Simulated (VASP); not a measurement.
# Al16N16F (a cell with a defect): single point with LDA

System: Al16N16F (a cell with a defect).

```
Al N F
1.0
     6.26041    0.00000    0.00000
    -3.13021    5.42168    0.00000
     0.00000    0.00000   10.03612
Al N F
16 16 1
Direct
  0.33290 0.16743 0.25252
  0.16760 0.33476 0.50285
  0.33859 0.16903 0.74970
  0.16464 0.32696 0.00355
  0.33424 0.66807 0.26042
  0.16749 0.83469 0.50287
  0.33501 0.66742 0.75492
  0.16382 0.83844 0.00296
  0.83489 0.16749 0.25283
  0.66759 0.33479 0.49956
  0.83355 0.16895 0.74997
  0.66800 0.33430 0.99798
  0.83483 0.66935 0.25248
  0.66761 0.83485 0.50283
  0.83328 0.66384 0.74968
  0.67539 0.83767 0.00358
  0.33262 0.16884 0.44272
  0.17540 0.34653 0.20137
  0.34871 0.17683 0.93339
  0.16960 0.33301 0.69126
  0.33307 0.66924 0.44881
  0.17446 0.82794 0.20008
  0.33331 0.66917 0.94396
  0.16945 0.83266 0.69094
  0.83331 0.16920 0.44302
  0.66880 0.33337 0.19193
  0.82705 0.17508 0.93441
  0.66960 0.33276 0.68516
  0.83324 0.66966 0.44267
  0.65577 0.82678 0.20132
  0.82574 0.65365 0.93339
  0.66932 0.83288 0.69121
  0.00136 0.00105 0.06729
```

- Program: VASP 6.6.1
- Task: single point
- Functional: LDA
- Potentials or basis: VASP PAW LDA potentials, release 64 (Al, N, F)
- Cutoff: 520 eV
- k mesh: 1 × 1 × 1, shifted
- Occupations: fermi-dirac, width 0.01 eV
- Spin: no spin polarisation
- Dipole correction: no
- Charge: -1
- Further INCAR settings: LREAL = Auto; ALGO = Normal; EDIFF = 1e-06; NBANDS = 90; NELECT = 136.0

- Largest force: 0.238 eV/Å

Forces on the atoms (eV/Å):
```
Al   0.118 -0.075  0.010
Al  -0.101  0.072  0.029
Al   0.104 -0.047 -0.004
Al  -0.094 -0.093  0.050
Al   0.070 -0.039 -0.008
Al  -0.113  0.065  0.007
Al   0.108 -0.064  0.019
Al  -0.194  0.123  0.060
Al   0.137 -0.087 -0.012
Al  -0.122  0.067  0.025
Al   0.096 -0.060  0.072
Al  -0.074  0.044 -0.022
Al   0.129 -0.064  0.010
Al  -0.120  0.053  0.029
Al   0.090 -0.072 -0.002
Al   0.035  0.125  0.045
N    0.179 -0.089  0.004
N   -0.172 -0.028 -0.091
N    0.059 -0.123  0.093
N   -0.174  0.100 -0.049
N    0.175 -0.099 -0.040
N   -0.146  0.076  0.060
N    0.167 -0.104 -0.040
N   -0.171  0.111  0.027
N    0.182 -0.112 -0.052
N   -0.171  0.104  0.001
N    0.111 -0.054 -0.091
N   -0.164  0.097 -0.003
N    0.183 -0.109  0.008
N   -0.066  0.176 -0.083
N    0.120  0.007  0.095
N   -0.165  0.096 -0.044
F   -0.019  0.003 -0.103
```

Levels at points of the mesh, in eV from the Fermi level:
```tsv
k point	band 64	band 65	band 66	band 67	band 68	band 69	band 70	band 71	band 72	band 73
(0.25, 0.25, 0.25)	-0.90	-0.73	-0.61	-0.52	-0.32	5.09	5.65	5.78	5.84	5.94
```

Wall time 13 min on 1 thread of Intel Xeon 8481C (shared host), peak memory 0.4 GiB.

Caveat: the k points lie up to 0.58 Å⁻¹ apart; the cell carries a net charge on a neutralising background, which shifts energy and pressure; the cell is charged against a uniform background, so pressure and absolute levels hang on convention.
